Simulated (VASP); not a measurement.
Sc2Al: single point with r2SCAN

Sc2Al:

```
CELL_PARAMETERS angstrom
4.89760 -0.03661 -0.05070
-2.48050 4.26137 0.01544
-0.06385 -0.01441 6.17475
ATOMIC_POSITIONS crystal
Sc 0.00114 0.97790 0.99941
Sc 0.02001 0.00552 0.49207
Sc 0.32847 0.67889 0.75677
Sc 0.66019 0.32984 0.26154
Al 0.32621 0.65744 0.24439
Al 0.66273 0.30650 0.73471
```

```yaml
Program: VASP 6.6.1
Task: single point
Functional: r2SCAN
Potentials_or_basis: VASP PAW PBE potentials, release 64 (Sc_sv, Al)
Cutoff: 550 eV
k_mesh: 4 × 4 × 4
Occupations: gaussian, width 0.1 eV
Spin: no spin polarisation
Dipole_correction: no
Further_INCAR_settings: ALGO = Normal; EDIFF = 1e-06; NBANDS = 34
```

```json
{"Pressure": "0.3 GPa", "Largest force": "1.421 eV/Å", "Band gap on the k mesh": "zero (bands 25 and 26 overlap by 0.61 eV)"}
```

Forces on the atoms (eV/Å):
```
Sc  -0.374  0.411  0.004
Sc  -0.518 -0.215  0.364
Sc   0.753 -1.127 -0.427
Sc   0.335 -0.163 -0.687
Al   0.165  0.109  0.212
Al  -0.361  0.985  0.534
```

Stress tensor (GPa, compression positive):
```
-0.45  1.29  1.05
 1.29  1.06 -0.02
 1.05 -0.02  0.41
```

Levels at points of the mesh, in eV from the Fermi level:
```tsv
k point	band 23	band 24	band 25	band 26	band 27	band 28
(0.00, 0.00, 0.00)	-0.80	-0.69	-0.44	-0.36	-0.11	-0.07
(0.50, 0.00, 0.00)	-1.20	-1.20	-0.87	0.16	0.41	0.89
(0.00, 0.50, 0.00)	-1.23	-1.12	-0.89	0.17	0.51	0.88
(0.50, 0.50, 0.00)	-1.20	-1.06	-0.79	0.17	0.34	0.88
(0.00, 0.00, 0.50)	-1.24	-1.23	0.02	0.08	0.09	0.13
(0.50, 0.00, 0.50)	-1.19	-1.09	0.02	0.23	0.47	0.61
(0.00, 0.50, 0.50)	-1.10	-1.09	0.10	0.17	0.47	0.54
(0.50, 0.50, 0.50)	-1.13	-1.05	0.15	0.20	0.50	0.57
```

Run time: 15 min on 1 thread of Oxide Virtual Turin-like Processor (shared host), peak memory 0.33 GiB.

Caveat: the k points lie up to 0.37 Å⁻¹ apart, too coarse for converged energies and pressures of a metal; the PAW data sets were made with another functional, which shifts forces and pressure a little.
